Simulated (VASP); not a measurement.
# TaS2 in VASP: single point with PBE

Aim: the single point of TaS2 with PBE.

Program: VASP 6.6.1. These are calculated values, not measurements. Logs are shortened: lines on timing, memory, paths and dates and some standing lists are left out, and cuts for length are marked.

## 1. The cell of the first run

The cell holds a slab with vacuum, 3 atoms: a = 3.363 Å, b = 3.363 Å, c = 21.720 Å, α = 90.00°, β = 90.00°, γ = 120.00°.

## 2. Single point, PBE

Contents of INCAR:

```
SYSTEM = TaS2
  PREC = Accurate
  ENCUT = 400
  EDIFF = 1E-6
  ISMEAR = 0
  SIGMA = 0.04
  LREAL = .False.
  LASPH = .True.
  NELM = 120
  ALGO = Normal
  ISIF = 2
  LWAVE = .False.
  LCHARG = .False.
  LDIPOL = .True.
  IDIPOL = 3
  DIPOL = 0.5 0.5 0.411
  GGA = PE
  NBANDS = 18
  GGA_COMPAT = .False.
  NELMDL = -8
```

Contents of KPOINTS:

```
Automatic mesh
0
Gamma
  12 12 1
  0 0 0
```

Contents of POSCAR:

```
TaS2
1.0
    3.3626520967      0.0000000000      0.0000000000
   -1.6813260483      2.9121421398      0.0000000000
    0.0000000000      0.0000000000     21.7200000000
S Ta
2 1
Direct
    0.6666666667      0.3333333333      0.3398877076
    0.6666666667      0.3333333333      0.4831814980
    0.3333333333      0.6666666667      0.4114111665
```

Potentials or basis: VASP PAW PBE potentials, release 64 (S, Ta_pv).

Run with:

```sh
cat potpaw_PBE.64/S/POTCAR potpaw_PBE.64/Ta_pv/POTCAR > POTCAR
mpirun -np 1 vasp_std > vasp.out
```

OUTCAR:

```text
SYSTEM = TaS2
   PREC = Accurate
   ENCUT = 400
   EDIFF = 1E-6
   ISMEAR = 0
   LREAL = .False.
   LASPH = .True.
   NELM = 120
   ISIF = 2
   GGA = PE
   NELMDL = -8

 ion  position               nearest neighbor table
   1  0.667  0.333  0.340-   3 2.49   3 2.49   3 2.49
   2  0.667  0.333  0.483-   3 2.49   3 2.49   3 2.49
   3  0.333  0.667  0.411-   1 2.49   1 2.49   1 2.49   2 2.49   2 2.49   2 2.49

  LATTYP: Found a hexagonal cell.
 ALAT       =     3.3626520967
 C/A-ratio  =     6.4591873841

  Lattice vectors:

 A1 = (   3.3626520967,   0.0000000000,   0.0000000000)
 A2 = (  -1.6813260483,   2.9121421398,   0.0000000000)
 A3 = (   0.0000000000,   0.0000000000,  21.7200000000)

Analysis of symmetry for initial positions (statically):
=====================================================================
 Subroutine PRICEL returns:
 Original cell was already a primitive cell.

 Routine SETGRP: Setting up the symmetry group for a
 hexagonal supercell.

 Subroutine GETGRP returns: Found  6 space group operations
 (whereof  6 operations were pure point group operations)
 out of a pool of 24 trial point group operations.

The static configuration has the point symmetry C_3v.

Analysis of symmetry for dynamics (positions and initial velocities):
=====================================================================
 Subroutine PRICEL returns:
 Original cell was already a primitive cell.

 Routine SETGRP: Setting up the symmetry group for a
 hexagonal supercell.

 Subroutine GETGRP returns: Found  6 space group operations
 (whereof  6 operations were pure point group operations)
 out of a pool of 24 trial point group operations.

The dynamic configuration has the point symmetry C_3v.

 Subroutine INISYM returns: Found  6 space group operations
 (whereof  6 operations are pure point group operations),
 and found     1 'primitive' translations

----------------------------------------------------------------------------------------

                                     Primitive cell

  volume of cell :     212.6936

  direct lattice vectors                    reciprocal lattice vectors
     3.362652097  0.000000000  0.000000000     0.297384318  0.171694916  0.000000000
    -1.681326048  2.912142140  0.000000000     0.000000000  0.343389832  0.000000000
     0.000000000  0.000000000 21.720000000     0.000000000  0.000000000  0.046040516

  length of vectors
     3.362652097  3.362652097 21.720000000     0.343389832  0.343389832  0.046040516

  position of ions in fractional coordinates (direct lattice)
     0.666666667  0.333333333  0.339887708
     0.666666667  0.333333333  0.483181498
     0.333333333  0.666666667  0.411411167

  ion indices of the primitive-cell ions
   primitive index   ion index
                 1           1
                 2           2
                 3           3

----------------------------------------------------------------------------------------

 KPOINTS: Automatic mesh

Automatic generation of k-mesh.
 Grid dimensions read from file:
 generate k-points for:   12   12    1

 Generating k-lattice:

  Cartesian coordinates                     Fractional coordinates (reciprocal lattice)
     0.024782026  0.014307910  0.000000000     0.083333333  0.000000000  0.000000000
     0.000000000  0.028615819  0.000000000     0.000000000  0.083333333  0.000000000
     0.000000000  0.000000000  0.046040516     0.000000000  0.000000000  1.000000000

  Length of vectors
     0.028615819  0.028615819  0.046040516

  Shift w.r.t. Gamma in fractional coordinates (k-lattice)
     0.000000000  0.000000000  0.000000000

 Subroutine IBZKPT returns following result:
 ===========================================

 Found     19 irreducible k-points:

 Following reciprocal coordinates:
            Coordinates               Weight
  0.000000  0.000000  0.000000      1.000000
  0.083333  0.000000  0.000000      6.000000
  0.166667  0.000000  0.000000      6.000000
  0.250000  0.000000  0.000000      6.000000
  0.333333  0.000000  0.000000      6.000000
  0.416667  0.000000  0.000000      6.000000
[... 11 lines left out ...]
  0.333333  0.250000  0.000000     12.000000
  0.333333  0.333333  0.000000      2.000000
   k-points           NKPTS =     19   k-points in BZ     NKDIM =     19   number of bands    NBANDS=     18
   number of dos      NEDOS =    301   number of ions     NIONS =      3
   total plane-waves  NPLWV =  82944
   dimension x,y,z NGX =    24 NGY =   24 NGZ =  144
   dimension x,y,z NGXF=    48 NGYF=   48 NGZF=  288
   ions per type =               2   1
   NGX,Y,Z   is equivalent  to a cutoff of  11.87, 11.87, 11.02 a.u.
   NGXF,Y,Z  is equivalent  to a cutoff of  23.73, 23.73, 22.04 a.u.
 SYSTEM =  TaS2
   PREC   = accura    normal or accurate (medium, high low for compatibility)
   ISTART =      0    job   : 0-new  1-cont  2-samecut
   ICHARG =      2    charge: 1-file 2-atom 10-const
   ISPIN  =      1    spin polarized calculation?
   LNONCOLLINEAR =      F non collinear calculations
   LSORBIT =      F    spin-orbit coupling
   LASPH  =      T    aspherical Exc in radial PAW
   ENCUT  =  400.0 eV  29.40 Ry    5.42 a.u.   5.48  5.48 35.42*2*pi/ulx,y,z
   NELM   =    120;   NELMIN=  2; NELMDL= -8     # of ELM steps
   EDIFF  = 0.1E-05   stopping-criterion for ELM
   LREAL  =      F    real-space projection
[... 7 lines left out ...]
   TEBEG  =    0.0;   TEEND  =   0.0 temperature during run
   PSTRESS=    0.0 pullay stress
   NELECT =      23.0000    total number of electrons
   NUPDOWN=      -1.0000    fix difference up-down
   EMIN   =  10.00;   EMAX   =-10.00  energy-range for DOS
   EFERMI =   0.00;   METHOD = LEGACY
   ISMEAR =     0;   SIGMA  =   0.04  broadening in eV -4-tet -1-fermi 0-gaus
   EFERMI_NEDOS =   21; number of points for ismear=-14 and -15
   IALGO  =     38    algorithm
   IMIX   =      4    mixing-type and parameters
     AMIX     =   0.40;   BMIX     =  1.00
     AMIX_MAG =   1.60;   BMIX_MAG =  1.00
  volume/ion in A,a.u.               =      70.90       478.44
  Fermi-wavevector in a.u.,A,eV,Ry     =   0.779949  1.473889  8.276694  0.608320
  Thomas-Fermi vector in A             =   1.883159
   LORBIT       =      0    0 simple, 1 ext, 2 COOP (PROOUT), +10 PAW based schemes
   GGA     = PE    functional components
   LHFCALC =     F    Hartree Fock is set to
   AEXX    =    0.0000 exact exchange contribution
   IVDW    =     0    specifies the selected vdW correction
   LEPSILON=     F    determine dielectric tensor
   LRPA    =     F    only Hartree local field effects (RPA)
 non-spin polarized calculation
 Gauss-broadening in eV      SIGMA  =   0.04
  energy-cutoff  :      400.00
  volume of cell :      212.69
 maximum number of plane-waves:      3971
 NGX is ok and might be reduce to    24
   NGX = 11   NGY = 11   NGZ = 71

 dipolmoment           0.000000      0.000000     -0.000000 electrons x Angstroem

 number of electron      23.0000007 magnetization

 dipolmoment           0.000000      0.000000      0.000673 electrons x Angstroem

 Free energy of the ion-electron system (eV)
  ---------------------------------------------------
  ext. energy  EPLUGINS =         0.00000000
  ---------------------------------------------------
  free energy    TOTEN  =       -23.21268516 eV

  energy without entropy =      -23.21066157  energy(sigma->0) =      -23.21167337

 E-fermi :  -3.0105     XC(G=0):  -3.3753

 val. band max:       -3.0592360263   @ k =   0.1667   0.1667   0.0000
 cond. band min:      -2.9894746240   @ k =   0.3333   0.1667   0.0000
 fundamental gap:      0.0697614023
 Fermi energy:        -3.0105357368

 k-point     1 :       0.0000    0.0000    0.0000
  band No.  band energies     occupation
      1     -37.6273      2.00000
      2     -37.5354      2.00000
      3     -37.5354      2.00000
      4     -16.9725      2.00000
      5     -15.4217      2.00000
      6      -8.5166      2.00000
[... 10 lines left out ...]
     17       1.4699      0.00000
     18       2.6279      0.00000

 k-point     2 :       0.0833    0.0000    0.0000
  band No.  band energies     occupation
      1     -37.6238      2.00000
      2     -37.5539      2.00000
      3     -37.5397      2.00000
      4     -16.8789      2.00000
      5     -15.3942      2.00000
      6      -8.4022      2.00000
[... 10 lines left out ...]
     17       1.9105      0.00000
     18       2.7590      0.00000

 k-point     3 :       0.1667    0.0000    0.0000
  band No.  band energies     occupation
      1     -37.6145      2.00000
      2     -37.6040      2.00000
      3     -37.5513      2.00000
      4     -16.6147      2.00000
      5     -15.3168      2.00000
      6      -8.0910      2.00000
[... 10 lines left out ...]
     17       2.7447      0.00000
     18       3.1175      0.00000

 k-point     4 :       0.2500    0.0000    0.0000
  band No.  band energies     occupation
      1     -37.6717      2.00000
      2     -37.6017      2.00000
      3     -37.5671      2.00000
      4     -16.2293      2.00000
      5     -15.2046      2.00000
      6      -7.7689      2.00000
[... 270 lines left out ...]
      4     -15.3476      2.00000
      5     -14.9364      2.00000
      6      -7.9917      2.00000
[... 10 lines left out ...]
     17       4.0278      0.00000
     18       5.0081      0.00000

 k-point    18 :       0.3333    0.2500    0.0000
  band No.  band energies     occupation
      1     -37.7586      2.00000
      2     -37.6759      2.00000
      3     -37.5713      2.00000
      4     -15.1662      2.00000
      5     -14.8776      2.00000
      6      -7.9438      2.00000
[... 10 lines left out ...]
     17       3.6389      0.00000
     18       4.7957      0.00000

 k-point    19 :       0.3333    0.3333    0.0000
  band No.  band energies     occupation
      1     -37.7390      2.00000
      2     -37.7067      2.00000
      3     -37.5695      2.00000
      4     -15.1005      2.00000
      5     -14.8529      2.00000
      6      -7.8947      2.00000
[... 10 lines left out ...]
     17       4.0042      0.00000
     18       4.1083      0.00000

------------------------ aborting loop because EDIFF is reached ----------------------------------------

 vacuum level on the upper side and lower side of the slab       (xc-potential included)        -0.143        -0.153

  FORCE on cell =-STRESS in cart. coord.  units (eV):
  Direction    XX          YY          ZZ          XY          YZ          ZX
  --------------------------------------------------------------------------------------
  -------------------------------------------------------------------------------------
  Total       -0.6349962     -0.6349962      0.0151076     -0.0000000      0.0000000     -0.0000000
  in kB       -4.7832974     -4.7832974      0.1138024     -0.0000000      0.0000000     -0.0000000
  external PRESSURE =      -3.1509308 kB  Pullay stress =       0.0000000 kB

 VOLUME and BASIS-vectors are now :
 -----------------------------------------------------------------------------
  energy-cutoff  :      400.00
  volume of cell :      212.69
      direct lattice vectors                 reciprocal lattice vectors
     3.362652097  0.000000000  0.000000000     0.297384318  0.171694916  0.000000000
    -1.681326048  2.912142140  0.000000000     0.000000000  0.343389832  0.000000000
     0.000000000  0.000000000 21.720000000     0.000000000  0.000000000  0.046040516

 POSITION                                       TOTAL-FORCE (eV/Angst)
 -----------------------------------------------------------------------------------
      1.68133      0.97071      7.38236         0.000000     -0.000000     -0.041710
      1.68133      0.97071     10.49470        -0.000000     -0.000000     -0.016840
     -0.00000      1.94143      8.93585         0.000000      0.000000      0.058550
 -----------------------------------------------------------------------------------
    total drift:                               -0.000000      0.000000     -0.000011

  FREE ENERGIE OF THE ION-ELECTRON SYSTEM (eV)
  ---------------------------------------------------
  free  energy   TOTEN  =       -23.2126851640 eV

  energy  without entropy=      -23.2106615689  energy(sigma->0) =      -23.21167337

 vacuum level on the upper side and lower side of the slab         2.752         2.739
```

Run time: 2 min. Hardware: 1 thread of Intel Xeon 8481C, shared host; peak memory 0.27 GiB.

What came out:

- Free energy: -23.2127 eV
- Largest force: 0.059 eV/Å
- Band gap on the k mesh: zero (an odd number of electrons rules out a gap without spin polarisation)

Forces on the atoms (eV/Å):
```
S    0.000  0.000 -0.042
S    0.000  0.000 -0.017
Ta   0.000  0.000  0.059
```

Levels at points of the mesh, in eV from the Fermi level:
```
           k point  band 7  band 8  band 9  band 10  band 11  band 12  band 13  band 14  band 15  band 16
(0.00, 0.00, 0.00)   -2.50   -2.50   -1.47    -1.38    -1.38     1.07     3.17     3.17     3.29     3.29
(0.50, 0.00, 0.00)   -4.31   -3.79   -2.93    -1.51    -1.34    -0.26     3.46     3.81     4.40     5.16
```

Caveat: spin-orbit coupling is left out, which moves the levels of the heavy elements; an odd number of electrons without spin polarisation forces a metal; a magnetic or distorted state may lie lower.

The gap in the log of VASP goes by the Fermi energy; the results here count the filled bands.